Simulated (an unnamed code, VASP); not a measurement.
**SiO2: VASP beside the unnamed code**

```
CELL_PARAMETERS angstrom
4.15495 0.00000 0.00000
0.00000 4.15495 0.00000
0.00000 0.00000 2.66136
ATOMIC_POSITIONS crystal
Si 0.00000 0.00000 0.00000
Si 0.50000 0.50000 0.50000
O 0.30557 0.30557 0.00000
O 0.19443 0.80557 0.50000
O 0.69443 0.69443 0.00000
O 0.80557 0.19443 0.50000
```

Alike in both runs: functional LDA; k mesh 8 × 8 × 12; occupations gaussian, width 0.02 eV; no spin polarisation.

The unnamed code relaxed the structure, and its values are those at the end. VASP's run is a single point on that final structure, the one shown.

```csv
,VASP,unnamed code
version,VASP 6.6.1,unnamed code
potentials or method,"VASP PAW LDA potentials, release 64 (Si, O), cutoff 520 eV","scalar-relativistic, plane waves, PAW"
valence electrons in the cell,32,32
```

The unnamed code gave:

```
gap on the k mesh at the Fermi level (eV) : 5.82
least direct gap on the mesh (eV)         : 5.82
pressure (GPa)                            : 0.0
rms of the force components (eV/Å)        : 0.000
```

Estimate VASP's values.

gap on the k mesh at the Fermi level (eV): 5.82; least direct gap on the mesh (eV): 5.82; pressure (GPa): 1.1; rms of the force components (eV/Å): 0.016.

LDA's correlation is that of Perdew and Zunger in VASP and of Perdew and Wang (1992) in the unnamed code.

Cost of the runs:

|  | VASP | unnamed code |
| --- | --- | --- |
| wall time | not given | 16 s |
| run on | 1 core | 4 threads |
| processor | AMD EPYC 9R45 (Zen 5) | Arm Neoverse V1 |
| launch command | `mpirun -np 1 vasp_std > vasp.out` | `dft run input.yaml --threads 4 --pin off --max-ram 12288MiB --backend cpu --events-out ev --progress --plain --runs-dir out` |

Each run was timed once on a host shared with other jobs, which can slow it. The unnamed code's time covers its whole relaxation, of 8 steps. The unnamed code was a development build. These times show the scale of the cost.
